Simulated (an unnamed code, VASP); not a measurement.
# HgTe in VASP and in the unnamed code

The input INCAR:

```
PREC = Accurate
ENCUT = 520
EDIFF = 1E-6
ISMEAR = -1
SIGMA = 0.02
LREAL = False
LASPH = True
NELM = 80
ALGO = Normal
ISIF = 2
LWAVE = False
LCHARG = True
GGA = PE
LELF = True
LVHAR = True
NBANDS = 16
```

Contents of KPOINTS:

```
regular mesh
0
Gamma
  6 6 6
```

File POSCAR:

```
HgTe
1.0
    0.0000000000      3.4776682752      3.2891972715
    3.4776682752      0.0000000000      3.2891972715
    3.4776682752      3.4776682752      0.0000000000
Hg Te
1 1
Direct
    0.0000000000      0.0000000000      0.0000000000
    0.2500000000      0.2500000000      0.2500000000
```

Input for the unnamed code:

```yaml
crystal:
  lattice:
    - [0.0, 3.4776682752, 3.2891972715]
    - [3.4776682752, 0.0, 3.2891972715]
    - [3.4776682752, 3.4776682752, 0.0]
  atoms:
    - { symbol: Hg, position: [0.0, 0.0, 0.0] }
    - { symbol: Te, position: [0.25, 0.25, 0.25] }
kpoints:
  mp_grid: { grid: [6, 6, 6] }
  band_path:
    path:
      - [0.0, 0.0, 0.0]
      - [-0.5, -0.5, 0.0]
      - [-0.375, -0.375, 0.25]
      - [-0.375, 0.0, 0.375]
      - [0.0, 0.0, 0.5]
      - [-0.5, -0.25, 0.25]
      - [-0.03418, 0.0, -0.03418]
    npoints: 1
hamiltonian:
  xc: pbe
scf:
  occupations: { method: fermi_dirac, width: 0.02 }
  n_extra_bands: 4
output:
  forces: true
  stress: true
  eigenvalues: true
```

Change from the starting cell: biaxial_xy strain +5.7%.

Alike in both runs: task single point; functional PBE; k mesh 6 × 6 × 6; occupations fermi-dirac, width 0.02 eV; no spin polarisation.

|  | VASP | unnamed code |
| --- | --- | --- |
| version | VASP 6.6.1 | unnamed code |
| potentials or method | VASP PAW PBE potentials, release 64 (Hg, Te) | plane waves, PAW |
| plane-wave cutoff (eV) | 520 | 420 |
| valence electrons in the cell | 18 | 36 |

VASP gave:

- pressure (GPa): -2.1
- traceless stress, the component that is largest in VASP (GPa): 0.52

**Question.** Which values does the unnamed code return?

**Answer.** Pressure (GPa): -2.2; traceless stress, the component that is largest in VASP (GPa): 0.52.

VASP's potentials hold 18 valence electrons a cell and the unnamed code's 36, so a difference there can come from the potentials and not from the codes.

Neither program's run includes spin-orbit coupling.

How long it took:

- unnamed code: 1.6 s of wall time on 4 threads of an Arm Neoverse V2, started by `dft run input.yaml --threads 4 --pin off --max-ram 5529MiB --backend cpu --events-out ev --progress --plain --runs-dir out`.

Each time is that of a single run on a host shared with other jobs, which can slow it. A run may also have computed things that aren't shown. The unnamed code was a development build.
